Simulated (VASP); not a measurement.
A run of VASP 6.6.1 is set up as follows.

The input INCAR:

```
PREC = Accurate
ENCUT = 520
EDIFF = 1E-7
ISMEAR = -1
SIGMA = 0.08
LREAL = F
LASPH = T
NELM = 60
ALGO = Normal
ISIF = 2
LWAVE = F
LCHARG = F
GGA = PE
NBANDS = 10
```

KPOINTS

```
Automatic mesh
0
Gamma
  16 16 16
```

The input POSCAR:

```
Co
1.0
   -1.4057930516      1.4057930516      1.4057930516
    1.4057930516     -1.4057930516      1.4057930516
    1.4057930516      1.4057930516     -1.4057930516
Co
1
Direct
    0.0000000000      0.0000000000      0.0000000000
```

Potentials or basis: VASP PAW PBE potentials, release 64 (Co).

Command:

```bash
$ cat potpaw_PBE.64/Co/POTCAR > POTCAR
$ mpirun -np 1 vasp_std > vasp.out
```

Q: Predict the band gap on the k mesh.

A: Zero (an odd number of electrons rules out a gap without spin polarisation).

Q: What does it give for the pressure?

A: -11.2 GPa.

Caveat: the cell stands under tension; the run has no spin polarisation. Spin polarisation is off, so any magnetic state and its effect on volume and gap are missing.

Cost: the PBE single point behind this needed 6.5 s (wall time) on one MPI rank of Intel Xeon 6975P-C (Granite Rapids). The host was shared with other jobs.
